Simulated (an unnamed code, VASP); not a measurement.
Two plane-wave programs on Cs

The input INCAR:

```
SYSTEM = Cs
PREC = Accurate ; ENCUT = 520
EDIFF = 1E-8 ; ISMEAR = -1
SIGMA = 0.03 ; LREAL = .False.
LASPH = .True. ; NELM = 150
ALGO = Normal ; ISIF = 2
LWAVE = .False. ; LCHARG = .False.
MAGMOM = 0 0 0 ; LORBIT = 11
LSORBIT = .True. ; GGA_COMPAT = .False.
LORBMOM = .True. ; GGA = PE
LEFG = .True. ; NBANDS = 20
```

File KPOINTS:

```
Automatic mesh
0
Gamma
  9 9 9
  0 0 0
```

Contents of POSCAR:

```
Cs
1.0
   -3.1284650614      3.1284650614      3.1284650614
    3.1284650614     -3.1284650614      3.1284650614
    3.1284650614      3.1284650614     -3.1284650614
Cs
1
Direct
    0.0000000000      0.0000000000      0.0000000000
```

Input for the unnamed code:

```yaml
crystal:
  lattice:
    - [-3.1284650614, 3.1284650614, 3.1284650614]
    - [3.1284650614, -3.1284650614, 3.1284650614]
    - [3.1284650614, 3.1284650614, -3.1284650614]
  atoms:
    - { symbol: Cs, position: [0.0, 0.0, 0.0] }
kpoints:
  mp_grid: { grid: [9, 9, 9] }
  band_path:
    path:
      - [0.0, 0.0, 0.0]
      - [0.5, -0.5, 0.5]
      - [0.0, 0.0, 0.5]
      - [0.0, 0.0, 0.0]
      - [0.25, 0.25, 0.25]
      - [0.5, -0.5, 0.5]
      - [0.25, 0.25, 0.25]
      - [0.0, 0.0, 0.5]
    npoints: 5
scf:
  occupations: { method: fermi_dirac, width: 0.03 }
hamiltonian:
  xc: pbe
  pseudopotentials: { kind: paw_fr }
output:
  forces: true
  stress: true
  eigenvalues: true
  efg: { contact_densities: true }
  write_density: true
  write_potential: true
  elf: true
  volumetric_format: npy
magnetization:
  noncollinear: true
  spin_orbit: true
```

Alike in both runs: task electric field gradients; functional PBE; k mesh 9 × 9 × 9; occupations fermi-dirac, width 0.03 eV; non-collinear spin, spin-orbit coupling.

|  | VASP | unnamed code |
| --- | --- | --- |
| version | VASP 6.6.1 | unnamed code |
| potentials or method | VASP PAW PBE potentials, release 64 (Cs_sv) | PAW with the unnamed code's default frozen-core files, fully relativistic files with spin-orbit coupling |
| plane-wave cutoff (eV) | 520 | 420 |
| valence electrons in the cell | 9 | 9 |

```tsv
	VASP	unnamed code	unnamed code less VASP
pressure (GPa)	-0.1	-0.1	+0.01
```

Time and hardware:

|  | unnamed code | VASP |
| --- | --- | --- |
| wall time | 22 s | not given |
| run on | 1 thread | 1 core |
| processor | Arm Neoverse V2 | Intel Xeon Platinum 8375C (Ice Lake) |
| launch command | `dft run input.yaml --threads 1 --pin off --max-ram 2048MiB --backend cpu --events-out ev --progress --plain --runs-dir out` | `mpirun -np 1 vasp_ncl > vasp.out` |

Each run was timed once on a host shared with other jobs, which can slow it. A time includes anything else that the run computed. The unnamed code was a development build. These times show the scale of the cost.
